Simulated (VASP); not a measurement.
Here is a VASP 6.6.1 calculation.

File INCAR:

```
PREC     = Accurate       # precision mode
ENCUT    = 520            # plane-wave cutoff, eV
EDIFF    = 1E-6           # SCF threshold, eV
ISMEAR   = 0              # smearing method
SIGMA    = 0.1            # smearing width, eV
LREAL    = False          # projectors in reciprocal space
LASPH    = True           # aspherical terms in the spheres
NELM     = 80             # most SCF steps
ALGO     = Normal         # electronic algorithm
ISIF     = 2              # what is computed and relaxed
LWAVE    = False          # write WAVECAR
LCHARG   = False          # write CHGCAR
LDIPOL   = True         
IDIPOL   = 3            
DIPOL    = 0.5 0.5 0.317
GGA      = PE             # functional
NBANDS   = 81             # bands
```

Contents of KPOINTS:

```
regular mesh
0
Gamma
  5 5 1
```

File POSCAR:

```
Cu12O
1.0
    5.1319544654      0.0000000000      0.0000000000
    0.0000000000      5.1319544654      0.0000000000
    0.0000000000      0.0000000000     19.0279314150
Cu O
12 1
Direct
    0.2500000000      0.2500000000      0.2102172807
    0.2500000000      0.7500000000      0.2102172807
    0.7500000000      0.2500000000      0.2102172807
    0.7500000000      0.7500000000      0.2102172807
    0.0000000000      0.0000000000      0.3029241254
    0.0000000000      0.5000000000      0.3029241254
    0.5000000000      0.0000000000      0.3029241254
    0.5000000000      0.5000000000      0.3029241254
    0.2500000000      0.2500000000      0.3956253179
    0.2500000000      0.7500000000      0.3956253179
    0.7500000000      0.2500000000      0.3956253179
    0.7500000000      0.7500000000      0.3956253179
    0.2500000000      0.2500000000      0.4855842844
```

Potentials or basis: VASP PAW PBE potentials, release 64 (Cu, O).

Run with:

```console
$ cat potpaw_PBE.64/Cu/POTCAR potpaw_PBE.64/O/POTCAR > POTCAR
$ mpirun -np 1 vasp_std > vasp.out
```

Estimate the band gap on the k mesh.

zero (bands 69 and 70 overlap by 0.64 eV).

Estimate the largest force.

0.308 eV/Å.

Forces in eV/Å, atoms in the order of the input:
```
Cu   0.000  0.000  0.024
Cu   0.000  0.000 -0.047
Cu   0.000  0.000 -0.047
Cu   0.000  0.000 -0.032
Cu   0.003  0.003 -0.117
Cu   0.003 -0.003 -0.117
Cu  -0.003  0.003 -0.117
Cu  -0.003 -0.003 -0.117
Cu   0.000  0.000 -0.144
Cu   0.000  0.000  0.308
Cu   0.000  0.000  0.308
Cu   0.000  0.000 -0.099
O    0.000  0.000  0.198
```

With open d or f shells a metallic result of PBE can be an artefact of self-interaction; +U or a hybrid may open a gap.

The PBE single point behind this (13 atoms in its input) needed 11 min of wall time on one MPI rank of Intel Xeon 6975P-C (Granite Rapids). The host was shared, so the time is rough.
